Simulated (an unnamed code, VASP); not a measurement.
**ZnCd2S3: VASP beside the unnamed code**

File INCAR:

```
SYSTEM = ZnCd2S3
PREC     = Accurate       ! precision mode
ENCUT    = 520            ! plane-wave cutoff, eV
EDIFF    = 1E-6           ! SCF threshold, eV
ISMEAR   = 0              ! smearing method
SIGMA    = 0.1            ! smearing width, eV
LREAL    = .False.        ! projectors in reciprocal space
LASPH    = .True.         ! aspherical terms in the spheres
NELM     = 60             ! most SCF steps
ALGO     = Normal         ! electronic algorithm
ISIF     = 2              ! what is computed and relaxed
LWAVE    = .False.        ! write WAVECAR
LCHARG   = .False.        ! write CHGCAR
GGA      = PE             ! functional
NBANDS   = 36             ! bands
```

File KPOINTS:

```
Automatic mesh
0
Gamma
  4 4 2
  0 0 0
```

POSCAR

```
ZnCd2S3
1.0
    4.0957506800      0.0000000000      0.0000000000
    0.0000000000      4.0957506800      0.0000000000
    0.0000000000      0.0000000000      8.4325193300
Zn Cd S
1 2 3
Direct
    0.5000000000      0.5000000000      0.5000000000
    0.0000000000      0.5000000000      0.0000000000
    0.5000000000      0.0000000000      0.0000000000
    0.0000000000      0.5000000000      0.5000000000
    0.5000000000      0.0000000000      0.5000000000
    0.0000000000      0.0000000000      0.5000000000
```

Input for the unnamed code:

```yaml
crystal:
  lattice:
    - [4.09575068, 0.0, 0.0]
    - [0.0, 4.09575068, 0.0]
    - [0.0, 0.0, 8.43251933]
  atoms:
    - { symbol: Zn, position: [0.5, 0.5, 0.5] }
    - { symbol: Cd, position: [0.0, 0.5, 0.0] }
    - { symbol: Cd, position: [0.5, 0.0, 0.0] }
    - { symbol: S, position: [0.0, 0.5, 0.5] }
    - { symbol: S, position: [0.5, 0.0, 0.5] }
    - { symbol: S, position: [0.0, 0.0, 0.5] }
basis:
  ecutwfc: 420
kpoints:
  mp_grid: { grid: [4, 4, 2] }
hamiltonian:
  xc: pbe
scf:
  occupations: { method: gaussian, width: 0.1 }
  lower_state_search: "off"
output:
  forces: true
  stress: true
  eigenvalues: true
```

Alike in both runs: task single point; functional PBE; k mesh 4 × 4 × 2; occupations gaussian, width 0.1 eV; no spin polarisation.

```csv
,VASP,unnamed code
version,VASP 6.6.1,unnamed code
potentials or method,"VASP PAW PBE potentials, release 64 (Zn, Cd, S)","scalar-relativistic, plane waves, PAW"
plane-wave cutoff (eV),520,420
valence electrons in the cell,54,70
```

The unnamed code gave:

* gap on the k mesh at the Fermi level (eV): none
* pressure (GPa): 27.7
* traceless stress, the component that is largest in VASP (GPa): -28.72

Estimate VASP's values.

gap on the k mesh at the Fermi level (eV): none; pressure (GPa): 27.7; traceless stress, the component that is largest in VASP (GPa): -28.75.

A gap of «none» marks a metal or a gap that the smearing closes. With one functional, cell and mesh, what is left measures potentials, basis and numerics. VASP's potentials hold 54 valence electrons a cell and the unnamed code's 70, so a difference there can come from the potentials and not from the codes.

The k mesh is coarse, so the values compare programs but aren't converged.

How long it took:

- unnamed code: 11 s of wall time on 1 thread of an Intel Xeon at 2.5 GHz (Skylake/Cascade Lake), started by `dft run input.yaml --threads 1 --pin off --max-ram 2560MiB --backend cpu --events-out ev --progress --plain --runs-dir out`.

Each time is that of a single run on a shared host, so it is rough. A time includes anything else that the run computed. The unnamed code was a development build. These times show the scale of the cost.
